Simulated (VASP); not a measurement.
A run of VASP 6.6.1 is set up as follows.

File INCAR:

```
PREC     = Accurate       # precision mode
ENCUT    = 520            # plane-wave cutoff, eV
EDIFF    = 1E-6           # SCF threshold, eV
ISMEAR   = 0              # smearing method
SIGMA    = 0.1            # smearing width, eV
LREAL    = F              # projectors in reciprocal space
LASPH    = T              # aspherical terms in the spheres
NELM     = 100            # most SCF steps
ALGO     = Normal         # electronic algorithm
ISIF     = 2              # what is computed and relaxed
LWAVE    = F              # write WAVECAR
LCHARG   = T              # write CHGCAR
GGA      = PE             # functional
LELF     = T              # ELF
LVHAR    = T            
NBANDS   = 24             # bands
```

KPOINTS

```
Automatic mesh
0
Gamma
  3 3 4
```

Contents of POSCAR:

```
CdBr3
1.0
    5.7894325500      0.0000000000      0.0000000000
   -2.8947162700      5.0137956600      0.0000000000
    0.0000000000      0.0000000000      5.4031429400
Cd Br
1 3
Direct
    0.0000000000      0.0000000000      0.0000000000
    0.1634687700      0.8365312300      0.5000000000
    0.1634687700      0.3269375300      0.5000000000
    0.6730624700      0.8365312300      0.5000000000
```

Potentials or basis: VASP PAW PBE potentials, release 64 (Cd, Br).

Run with:

```bash
$ cat potpaw_PBE.64/Cd/POTCAR potpaw_PBE.64/Br/POTCAR > POTCAR
$ mpirun -np 1 vasp_std > vasp.out
```

(1) Predict the band gap on the k mesh.

(2) What does it give for the pressure?

(3) What does it give for the largest force?

## Answers

(1) zero (an odd number of electrons rules out a gap without spin polarisation).

(2) 2.0 GPa.

(3) 0.789 eV/Å.

Caveat: the k points lie up to 0.42 Å⁻¹ apart, too coarse for converged energies and pressures of a metal; an odd number of electrons without spin polarisation forces a metal; a magnetic or distorted state may lie lower.

Time and hardware: the PBE single point behind this (4 atoms in its input) took 29 s on one MPI rank of AMD EPYC 9R45 (Zen 5). The host was shared with other jobs, which can slow a run.
